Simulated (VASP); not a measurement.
# AgCl in VASP: notebook

Runs on AgCl. Level: PBEsol. Tasks: single point.

Everything below comes from runs of VASP 6.6.1. Logs are shortened: lines on timing, memory, paths and dates and some standing lists are left out, and cuts for length are marked.

## (1) The cell of the first run

The structure is cubic, space group Fm-3m (No. 225). The conventional cell has a = 5.446 Å, b = 5.446 Å, c = 5.446 Å, α = 90.00°, β = 90.00°, γ = 90.00°. Ag (site symmetry m-3m) has 6 Cl at 2.72 Å within 3.6 Å. Cl (site symmetry m-3m) has 6 Ag at 2.72 Å within 3.6 Å.

## (2) Single point, PBEsol (strained)

INCAR reads:

```
SYSTEM = AgCl
  PREC = Accurate
  ENCUT = 520
  EDIFF = 1E-6
  ISMEAR = 0
  SIGMA = 0.02
  LREAL = .False.
  LASPH = .True.
  NELM = 80
  ALGO = Normal
  ISIF = 2
  LWAVE = .False.
  LCHARG = .False.
  GGA = PS
  NBANDS = 16
```

KPOINTS reads:

```
regular mesh
0
Gamma
  8 8 8
  0 0 0
```

POSCAR reads:

```
AgCl
1.0
    0.0000000000      2.7227618645      2.7227618645
    2.7227618645      0.0000000000      2.7227618645
    2.7227618645      2.7227618645      0.0000000000
Ag Cl
1 1
Direct
    0.5000000000      0.5000000000      0.5000000000
    0.0000000000      0.0000000000      0.0000000000
```

Potentials or basis: VASP PAW PBE potentials, release 64 (Ag, Cl).

Run with:

```console
$ cat potpaw_PBE.64/Ag/POTCAR potpaw_PBE.64/Cl/POTCAR > POTCAR
$ mpirun -np 1 vasp_std > vasp.out
```

OUTCAR:

```text
SYSTEM = AgCl
   PREC = Accurate
   ENCUT = 520
   EDIFF = 1E-6
   ISMEAR = 0
   LREAL = .False.
   LASPH = .True.
   NELM = 80
   ISIF = 2
   GGA = PS

 ion  position               nearest neighbor table
   1  0.500  0.500  0.500-   2 2.72   2 2.72   2 2.72   2 2.72   2 2.72   2 2.72
   2  0.000  0.000  0.000-   1 2.72   1 2.72   1 2.72   1 2.72   1 2.72   1 2.72

  LATTYP: Found a face centered cubic cell.
 ALAT       =     5.4455237290

  Lattice vectors:

 A1 = (   0.0000000000,   2.7227618645,   2.7227618645)
 A2 = (   2.7227618645,   0.0000000000,   2.7227618645)
 A3 = (   2.7227618645,   2.7227618645,   0.0000000000)

Analysis of symmetry for initial positions (statically):
=====================================================================
 Subroutine PRICEL returns:
 Original cell was already a primitive cell.

 Routine SETGRP: Setting up the symmetry group for a
 face centered cubic supercell.

 Subroutine GETGRP returns: Found 48 space group operations
 (whereof 48 operations were pure point group operations)
 out of a pool of 48 trial point group operations.

The static configuration has the point symmetry O_h .

Analysis of symmetry for dynamics (positions and initial velocities):
=====================================================================
 Subroutine PRICEL returns:
 Original cell was already a primitive cell.

 Routine SETGRP: Setting up the symmetry group for a
 face centered cubic supercell.

 Subroutine GETGRP returns: Found 48 space group operations
 (whereof 48 operations were pure point group operations)
 out of a pool of 48 trial point group operations.

The dynamic configuration has the point symmetry O_h .

 Subroutine INISYM returns: Found 48 space group operations
 (whereof 48 operations are pure point group operations),
 and found     1 'primitive' translations

----------------------------------------------------------------------------------------

                                     Primitive cell

  volume of cell :      40.3700

  direct lattice vectors                    reciprocal lattice vectors
     0.000000000  2.722761864  2.722761864    -0.183637066  0.183637066  0.183637066
     2.722761864  0.000000000  2.722761864     0.183637066 -0.183637066  0.183637066
     2.722761864  2.722761864  0.000000000     0.183637066  0.183637066 -0.183637066

  length of vectors
     3.850566756  3.850566756  3.850566756     0.318068728  0.318068728  0.318068728

  position of ions in fractional coordinates (direct lattice)
     0.500000000  0.500000000  0.500000000
     0.000000000  0.000000000  0.000000000

  ion indices of the primitive-cell ions
   primitive index   ion index
                 1           1
                 2           2

----------------------------------------------------------------------------------------

 KPOINTS: regular mesh

Automatic generation of k-mesh.
 Grid dimensions read from file:
 generate k-points for:    8    8    8

 Generating k-lattice:

  Cartesian coordinates                     Fractional coordinates (reciprocal lattice)
    -0.022954633  0.022954633  0.022954633     0.125000000  0.000000000  0.000000000
     0.022954633 -0.022954633  0.022954633     0.000000000  0.125000000  0.000000000
     0.022954633  0.022954633 -0.022954633     0.000000000  0.000000000  0.125000000

  Length of vectors
     0.039758591  0.039758591  0.039758591

  Shift w.r.t. Gamma in fractional coordinates (k-lattice)
     0.000000000  0.000000000  0.000000000

 Subroutine IBZKPT returns following result:
 ===========================================

 Found     29 irreducible k-points:

 Following reciprocal coordinates:
            Coordinates               Weight
  0.000000  0.000000  0.000000      1.000000
  0.125000  0.000000  0.000000      8.000000
  0.250000  0.000000  0.000000      8.000000
  0.375000  0.000000  0.000000      8.000000
  0.500000  0.000000  0.000000      4.000000
  0.125000  0.125000  0.000000      6.000000
[... 16 lines left out ...]
  0.500000  0.250000  0.125000     48.000000
 -0.375000  0.250000  0.125000     24.000000
 [... further k-points ...]
   k-points           NKPTS =     29   k-points in BZ     NKDIM =     29   number of bands    NBANDS=     16
   number of dos      NEDOS =    301   number of ions     NIONS =      2
   total plane-waves  NPLWV =  27000
   dimension x,y,z NGX =    30 NGY =   30 NGZ =   30
   dimension x,y,z NGXF=    60 NGYF=   60 NGZF=   60
   ions per type =               1   1
   NGX,Y,Z   is equivalent  to a cutoff of  12.95, 12.95, 12.95 a.u.
   NGXF,Y,Z  is equivalent  to a cutoff of  25.90, 25.90, 25.90 a.u.
 SYSTEM =  AgCl
   PREC   = accura    normal or accurate (medium, high low for compatibility)
   ISTART =      0    job   : 0-new  1-cont  2-samecut
   ICHARG =      2    charge: 1-file 2-atom 10-const
   ISPIN  =      1    spin polarized calculation?
   LNONCOLLINEAR =      F non collinear calculations
   LSORBIT =      F    spin-orbit coupling
   LASPH  =      T    aspherical Exc in radial PAW
   ENCUT  =  520.0 eV  38.22 Ry    6.18 a.u.   7.16  7.16  7.16*2*pi/ulx,y,z
   NELM   =     80;   NELMIN=  2; NELMDL= -5     # of ELM steps
   EDIFF  = 0.1E-05   stopping-criterion for ELM
   LREAL  =      F    real-space projection
   EDIFFG = 0.1E-04   stopping-criterion for IOM
   NSW    =      0    number of steps for IOM
   IBRION =     -1    ionic relax: 0-MD 1-quasi-New 2-CG
   NFREE  =      0    steps in history (QN), initial steepest desc. (CG)
   ISIF   =      2    stress and relaxation
   ISYM   =      2    0-nonsym 1-usesym 2-fastsym
   POTIM  = 0.5000    time-step for ionic-motion
   TEBEG  =    0.0;   TEEND  =   0.0 temperature during run
   PSTRESS=    0.0 pullay stress
   NELECT =      18.0000    total number of electrons
   NUPDOWN=      -1.0000    fix difference up-down
   EMIN   =  10.00;   EMAX   =-10.00  energy-range for DOS
   EFERMI =   0.00;   METHOD = LEGACY
   ISMEAR =     0;   SIGMA  =   0.02  broadening in eV -4-tet -1-fermi 0-gaus
   EFERMI_NEDOS =   21; number of points for ismear=-14 and -15
   IALGO  =     38    algorithm
   IMIX   =      4    mixing-type and parameters
     AMIX     =   0.40;   BMIX     =  1.00
     AMIX_MAG =   1.60;   BMIX_MAG =  1.00
  volume/ion in A,a.u.               =      20.19       136.22
  Fermi-wavevector in a.u.,A,eV,Ry     =   1.250679  2.363441 21.282220  1.564199
  Thomas-Fermi vector in A             =   2.384662
   LORBIT       =      0    0 simple, 1 ext, 2 COOP (PROOUT), +10 PAW based schemes
   GGA     = PS    functional components
   LHFCALC =     F    Hartree Fock is set to
   AEXX    =    0.0000 exact exchange contribution
   IVDW    =     0    specifies the selected vdW correction
   LEPSILON=     F    determine dielectric tensor
   LRPA    =     F    only Hartree local field effects (RPA)
 non-spin polarized calculation
 Gauss-broadening in eV      SIGMA  =   0.02
  energy-cutoff  :      520.00
  volume of cell :       40.37
 maximum number of plane-waves:      1106
 NGX is ok and might be reduce to    30

 number of electron      18.0000001 magnetization

 Free energy of the ion-electron system (eV)
  ---------------------------------------------------
  ext. energy  EPLUGINS =         0.00000000
  ---------------------------------------------------
  free energy    TOTEN  =        -6.06103417 eV

  energy without entropy =       -6.06103417  energy(sigma->0) =       -6.06103417

 E-fermi :   4.6124     XC(G=0): -10.5055

 val. band max:        4.4322811900   @ k =   0.5000   0.0000   0.0000
 cond. band min:       5.1543760087   @ k =   0.0000   0.0000   0.0000
 fundamental gap:      0.7220948187
 Fermi energy:         4.6123585553

 k-point     1 :       0.0000    0.0000    0.0000
  band No.  band energies     occupation
      1     -11.0944      2.00000
      2       1.7178      2.00000
      3       1.7178      2.00000
      4       1.7178      2.00000
      5       1.7610      2.00000
      6       1.7610      2.00000
[... 8 lines left out ...]
     15      17.9197      0.00000
     16      17.9197      0.00000

 k-point     2 :       0.1250    0.0000    0.0000
  band No.  band energies     occupation
      1     -11.0230      2.00000
      2       0.9412      2.00000
      3       1.0167      2.00000
      4       1.0167      2.00000
      5       1.7812      2.00000
      6       1.7812      2.00000
[... 8 lines left out ...]
     15      16.4787      0.00000
     16      17.0607      0.00000

 k-point     3 :       0.2500    0.0000    0.0000
  band No.  band energies     occupation
      1     -10.8422      2.00000
      2      -0.1898      2.00000
      3       0.3939      2.00000
      4       0.3939      2.00000
      5       1.9287      2.00000
      6       1.9287      2.00000
[... 8 lines left out ...]
     15      16.6475      0.00000
     16      17.0040      0.00000

 k-point     4 :       0.3750    0.0000    0.0000
  band No.  band energies     occupation
      1     -10.6477      2.00000
      2      -1.0462      2.00000
      3      -0.0018      2.00000
      4      -0.0018      2.00000
      5       2.0833      2.00000
      6       2.0833      2.00000
[... 8 lines left out ...]
     15      17.5033      0.00000
     16      17.5033      0.00000
[... 324 lines left out ...]
 k-point    22 :       0.3750    0.2500    0.1250
  band No.  band energies     occupation
      1     -10.7321      2.00000
      2      -0.5974      2.00000
      3       0.3038      2.00000
      4       0.6756      2.00000
      5       1.8247      2.00000
      6       2.0611      2.00000
[... 8 lines left out ...]
     15      18.6006      0.00000
     16      19.9249      0.00000

 k-point    23 :       0.5000    0.2500    0.1250
  band No.  band energies     occupation
      1     -10.5938      2.00000
      2      -0.8364      2.00000
      3      -0.0146      2.00000
      4       0.2422      2.00000
      5       1.9657      2.00000
      6       2.1577      2.00000
[... 8 lines left out ...]
     15      18.8190      0.00000
     16      19.7187      0.00000

 k-point    24 :      -0.3750    0.2500    0.1250
  band No.  band energies     occupation
      1     -10.5345      2.00000
      2      -0.9120      2.00000
      3      -0.0827      2.00000
      4      -0.0158      2.00000
      5       2.0727      2.00000
      6       2.1498      2.00000
[... 8 lines left out ...]
     15      17.9817      0.00000
     16      19.4776      0.00000

 [... further k-points ...]

------------------------ aborting loop because EDIFF is reached ----------------------------------------

  FORCE on cell =-STRESS in cart. coord.  units (eV):
  Direction    XX          YY          ZZ          XY          YZ          ZX
  --------------------------------------------------------------------------------------
  -------------------------------------------------------------------------------------
  Total       -0.0101072     -0.0101072     -0.0101072      0.0000000      0.0000000     -0.0000000
  in kB       -0.4011269     -0.4011269     -0.4011269      0.0000000      0.0000000     -0.0000000
  external PRESSURE =      -0.4011269 kB  Pullay stress =       0.0000000 kB

 VOLUME and BASIS-vectors are now :
 -----------------------------------------------------------------------------
  energy-cutoff  :      520.00
  volume of cell :       40.37
      direct lattice vectors                 reciprocal lattice vectors
     0.000000000  2.722761864  2.722761864    -0.183637066  0.183637066  0.183637066
     2.722761864  0.000000000  2.722761864     0.183637066 -0.183637066  0.183637066
     2.722761864  2.722761864  0.000000000     0.183637066  0.183637066 -0.183637066

 POSITION                                       TOTAL-FORCE (eV/Angst)
 -----------------------------------------------------------------------------------
      2.72276      2.72276      2.72276         0.000000      0.000000      0.000000
      0.00000      0.00000      0.00000        -0.000000     -0.000000     -0.000000
 -----------------------------------------------------------------------------------
    total drift:                                0.000000      0.000000      0.000000

  FREE ENERGIE OF THE ION-ELECTRON SYSTEM (eV)
  ---------------------------------------------------
  free  energy   TOTEN  =        -6.0610341681 eV

  energy  without entropy=       -6.0610341681  energy(sigma->0) =       -6.06103417
```

Run time: 24 s. Hardware: 1 thread of Intel Xeon Platinum 8259CL at 2.50GHz (Skylake/Cascade Lake), shared host; peak memory 0.17 GiB.

What came out:

- Free energy: -6.0610 eV
- Pressure: 0.0 GPa
- Band gap on the k mesh: 0.72 eV (least direct gap 3.23 eV)

Levels at points of the mesh, in eV from the valence-band top:
```tsv
k point	band 7	band 8	band 9	band 10	band 11	band 12
(0.00, 0.00, 0.00)	-2.56	-2.56	-2.56	0.72	10.72	10.72
(0.50, 0.00, 0.00)	-1.94	0.00	0.00	3.88	6.75	7.42
(0.50, 0.50, 0.00)	-2.14	-2.14	-2.02	2.14	7.78	8.64
```

Caveat: the cell differs from its parent crystal (strained); semilocal functionals underestimate gaps, and a narrow one can read as zero; the PAW data sets were made with another functional, which shifts forces and pressure a little.

## (3) Single point, PBEsol (strained)

INCAR reads:

```
SYSTEM = AgCl
PREC = Accurate
ENCUT = 520
EDIFF = 1E-6
ISMEAR = 0
SIGMA = 0.02
LREAL = .False.
LASPH = .True.
NELM = 60
ALGO = Normal
ISIF = 2
LWAVE = .False.
LCHARG = .True.
GGA = PS
LELF = .True.
LVHAR = .True.
NBANDS = 16
```

KPOINTS reads:

```
Automatic mesh
0
Gamma
  8 8 8
  0 0 0
```

POSCAR reads:

```
AgCl
1.0
    0.0000000000      2.6909261025      2.6909261025
    2.6493288525      0.0000000000      2.6909261025
    2.6493288525      2.6909261025      0.0000000000
Ag Cl
1 1
Direct
    0.5000000000      0.5000000000      0.5000000000
    0.0000000000      0.0000000000      0.0000000000
```

Potentials or basis: VASP PAW PBE potentials, release 64 (Ag, Cl).

Run with:

```console
$ cat potpaw_PBE.64/Ag/POTCAR potpaw_PBE.64/Cl/POTCAR > POTCAR
$ mpirun -np 1 vasp_std > vasp.out
```

Run time: 31 s. Hardware: 1 thread of Intel Xeon Platinum 8259CL at 2.50GHz (Skylake/Cascade Lake), shared host; peak memory 0.18 GiB.

Results (log left out):

```
Free energy            : -6.0399 eV
Pressure               : 3.3 GPa
Band gap on the k mesh : 0.68 eV (least direct gap 3.43 eV)
```

Stress tensor (GPa, compression positive):
```
3.84 0.00 0.00
0.00 3.04 0.00
0.00 0.00 3.04
```

Levels at points of the mesh, in eV from the valence-band top:
| k point | band 5 | band 6 | band 7 | band 8 | band 9 | band 10 | band 11 | band 12 | band 13 | band 14 |
| --- | --- | --- | --- | --- | --- | --- | --- | --- | --- | --- |
| (0.00, 0.00, 0.00) | -2.98 | -2.97 | -2.88 | -2.82 | -2.82 | 0.68 | 10.64 | 10.64 | 10.67 | 11.84 |
| (0.50, 0.00, 0.00) | -2.53 | -2.52 | -2.15 | -0.11 | 0.00 | 3.67 | 7.00 | 7.16 | 7.34 | 13.51 |
| (0.50, 0.50, 0.00) | -3.47 | -2.73 | -2.38 | -2.37 | -2.21 | 2.00 | 7.69 | 8.71 | 11.76 | 12.03 |
| (0.00, 0.50, 0.50) | -3.45 | -2.70 | -2.38 | -2.38 | -2.20 | 1.97 | 7.58 | 8.86 | 11.78 | 11.78 |

Caveat: the cell differs from its parent crystal (strained); the cell stands under pressure; semilocal functionals underestimate gaps, and a narrow one can read as zero; the PAW data sets were made with another functional, which shifts forces and pressure a little.

(Part 1 of 2 ends here.)
